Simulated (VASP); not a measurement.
Input of a VASP 6.6.1 run:

File INCAR:

```
  PREC = Accurate
  ENCUT = 420
  EDIFF = 1E-6
  ISMEAR = 0
  SIGMA = 0.05
  LREAL = False
  LASPH = True
  NELM = 120
  ALGO = Normal
  ISIF = 2
  LWAVE = False
  LCHARG = False
  LDIPOL = True
  IDIPOL = 3
  DIPOL = 0.5 0.5 0.394
  GGA = PE
  IVDW = 12
  NBANDS = 16
  GGA_COMPAT = False
  NELMDL = -8
```

Contents of KPOINTS:

```
regular mesh
0
Gamma
  9 9 1
```

POSCAR

```
BP
1.0
    3.2059829824      0.0000000000      0.0000000000
   -1.6029914912      2.7764627069      0.0000000000
    0.0000000000      0.0000000000     17.5000000000
B P
2 2
Direct
    0.3333333333      0.6666666667      0.2571428571
    1.1111111111     -0.1111111111      0.5302857143
    0.6666666667      0.3333333333      0.2571428571
    0.7777777778      0.2222222222      0.5302857143
```

Potentials or basis: VASP PAW PBE potentials, release 64 (B, P).

Launch:

```sh
$ cat potpaw_PBE.64/B/POTCAR potpaw_PBE.64/P/POTCAR > POTCAR
$ mpirun -np 1 vasp_std > vasp.out
```

Task: What does it give for the band gap on the k mesh?

Result: 0.77 eV.

Task: Estimate the dispersion energy per atom.

Result: -0.148 eV.

Forces on the atoms (eV/Å):
```
B    0.001  0.000  0.017
B   -0.001  0.000 -0.017
P   -0.001  0.001  0.044
P    0.001 -0.001 -0.044
```

Caveat: the cell differs from its parent crystal (layers slid over each other); semilocal functionals underestimate gaps, and a narrow one can read as zero.

Timing: the PBE+D3(BJ) single point behind this (4 atoms in its input) took 72 s (wall time) on one MPI rank of Intel Xeon (Emerald Rapids). The host was shared with other jobs, which can slow a run.
